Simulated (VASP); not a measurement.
LiPb, 2 atoms in the cell. The structure is trigonal, space group R3m (No. 160). Conventional cell: a = 4.981 Å, b = 4.981 Å, c = 6.100 Å, α = 90.00°, β = 90.00°, γ = 120.00°. Within 2.3 Å of Li (site symmetry 3m) lie 1 Pb at 1.77 Å. Within 2.3 Å of Pb (site symmetry 3m) lie 1 Li at 1.77 Å.  This cell differs from its parent crystal: shortest bond scaled by 0.58.

| Item | Value |
| --- | --- |
| Program | VASP 6.6.1 |
| Task | single point |
| Functional | PBEsol |
| Potentials or basis | VASP PAW PBE potentials, release 64 (Li_sv, Pb_d) |
| Cutoff | 520 eV |
| k mesh | 9 × 9 × 9 |
| Occupations | fermi-dirac, width 0.05 eV |
| Spin | no spin polarisation |
| Dipole correction | no |
| Further INCAR settings | ALGO = Normal; EDIFF = 1e-06; NBANDS = 16 |

Potentials or basis: VASP PAW PBE potentials, release 64 (Li_sv, Pb_d).

Run with:

```console
$ cat potpaw_PBE.64/Li_sv/POTCAR potpaw_PBE.64/Pb_d/POTCAR > POTCAR
$ mpirun -np 1 vasp_std > vasp.out
```

Hardware: 1 thread of Intel Xeon 8259CL, with other jobs on the host.

Question: Estimate the wall time of this run.

Answer: It took 49 s on 1 thread of Intel Xeon 8259CL, on a shared host, peak memory 0.19 GiB. Counts: scf iterations 12, k points 85.
